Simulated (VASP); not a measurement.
**KTaO3: single point with PBE**

The system is KTaO3.

```xyz
5
Lattice="4.0249 0.0000 0.0000 0.0000 4.0249 0.0000 0.0000 0.0000 4.0249" Properties=species:S:1:pos:R:3 pbc="T T T"
K     2.0124    2.0124    2.0124
Ta    0.0000    0.0000    0.0000
O     2.0124    0.0000    0.0000
O     0.0000    2.0124    0.0000
O     0.0000    0.0000    2.0124
```

- Program: VASP 6.6.1
- Task: single point
- Functional: PBE
- Potentials or basis: VASP PAW PBE potentials, release 64 (K_sv, Ta_pv, O)
- Cutoff: 600 eV
- k mesh: 7 × 7 × 7
- Occupations: fermi-dirac, width 0.05 eV
- Spin: no spin polarisation
- Dipole correction: no
- Further INCAR settings: ALGO = Normal; EDIFF = 1e-06; NBANDS = 27

```
Pressure               : 0.4 GPa
Band gap on the k mesh : 2.17 eV (least direct gap 2.75 eV)
```

Levels at points of the mesh, in eV from the valence-band top:
```
           k point  band 15  band 16  band 17  band 18  band 19  band 20  band 21  band 22  band 23  band 24
(0.00, 0.00, 0.00)    -0.96    -0.96    -0.57    -0.57    -0.57     2.17     2.17     2.17     6.47     6.51
```

Wall time 38 s on 1 thread of Intel(R) Xeon(R) Processor (Emerald Rapids) (shared host), peak memory 0.2 GiB.

Caveat: spin-orbit coupling is left out, which moves the levels of the heavy elements; an odd mesh through Γ misses points on the zone boundary, where band edges can lie.
